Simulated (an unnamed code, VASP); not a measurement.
## PbO2 in VASP and in the unnamed code

```
Pb O
1.0
     6.34620    0.00000    0.00000
     0.00000    3.00280    2.57049
     0.00000   -3.00280    2.57049
Pb O
2 4
Direct
  0.00000 0.89672 0.89672
  0.50000 0.39672 0.39672
  0.90818 0.47632 0.31707
  0.40818 0.81707 0.97632
  0.59182 0.97632 0.81707
  0.09182 0.31707 0.47632
```

Alike in both runs: functional PBE; k mesh 6 × 6 × 6; occupations gaussian, width 0.02 eV; no spin polarisation.

The unnamed code relaxed the structure, and its values are those at the end. VASP's run is a single point on that final structure, the one shown.

```csv
,VASP,unnamed code
version,VASP 6.6.1,unnamed code
potentials or method,"VASP PAW PBE potentials, release 64 (Pb_d, O)","scalar-relativistic, plane waves, PAW"
plane-wave cutoff (eV),520,420
valence electrons in the cell,52,52
```

VASP gave:

* gap on the k mesh at the Fermi level (eV): 0.47
* least direct gap on the mesh (eV): 0.62
* pressure (GPa): 0.1
* rms of the force components (eV/Å): 0.077

Task: Which values does the unnamed code return?

Result: gap on the k mesh at the Fermi level (eV): 0.48; least direct gap on the mesh (eV): 0.63; pressure (GPa): 0.0; rms of the force components (eV/Å): 0.000.

Neither program's run includes spin-orbit coupling.

Time and hardware:

- unnamed code: 6.4 min of wall time on 1 thread of an Intel Xeon Platinum 8375C (Ice Lake), started by `dft run input.yaml --threads 1 --pin off --max-ram 2560MiB --backend cpu --events-out ev --progress --plain --runs-dir out`.

Each run was timed once on a host shared with other jobs, which can slow it. The unnamed code's time covers its whole relaxation, of 27 steps. The unnamed code was a development build. These times show the scale of the cost.
